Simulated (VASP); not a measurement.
A run of VASP 6.6.1:

File INCAR:

```
SYSTEM = Sb2TeO4
PREC     = Accurate       ! precision mode
ENCUT    = 600            ! plane-wave cutoff, eV
EDIFF    = 1E-7           ! SCF threshold, eV
ISMEAR   = 0              ! smearing method
SIGMA    = 0.15           ! smearing width, eV
LREAL    = .False.        ! projectors in reciprocal space
LASPH    = .True.         ! aspherical terms in the spheres
NELM     = 120            ! most SCF steps
ALGO     = Normal         ! electronic algorithm
ISIF     = 3              ! what is computed and relaxed
LWAVE    = .False.        ! write WAVECAR
LCHARG   = .False.        ! write CHGCAR
GGA      = PE             ! functional
IBRION   = 2              ! ionic algorithm
NSW      = 36             ! ionic steps
EDIFFG   = -0.08          ! ionic threshold
GGA_COMPAT= .False.      
NELMIN   = 4
```

The input KPOINTS:

```
Automatic mesh
0
Gamma
  2 2 3
  0 0 0
```

POSCAR

```
Sb2TeO4
1.0
    3.5076027500     -4.9576852100      0.0000000000
    3.5076027500      4.9576852100      0.0000000000
    0.0000000000      0.0000000000      3.4978645300
Sb Te O
2 1 4
Direct
    0.0000000000      0.5000000000      0.5000000000
    0.5000000000      0.0000000000      0.5000000000
    0.0000000000      0.0000000000      0.0000000000
    0.2397618100      0.2397618100      0.5000000000
    0.7602381900      0.7602381900      0.5000000000
    0.7565065000      0.2434935000      0.0000000000
    0.2434935000      0.7565065000      0.0000000000
```

Potentials or basis: VASP PAW PBE potentials, release 64 (Sb, Te, O).

Command:

```bash
$ cat potpaw_PBE.64/Sb/POTCAR potpaw_PBE.64/Te/POTCAR potpaw_PBE.64/O/POTCAR > POTCAR
$ mpirun -np 1 vasp_std > vasp.out
```

Hardware: 1 thread of Intel Xeon 8481C, on a shared host.

Question: How long does it take, and how much memory?

Answer: Run time: 6.3 min on 1 thread of Intel Xeon 8481C, on a shared host, peak memory 0.27 GiB. Counts: scf iterations 142, k points 6, ion steps 12.
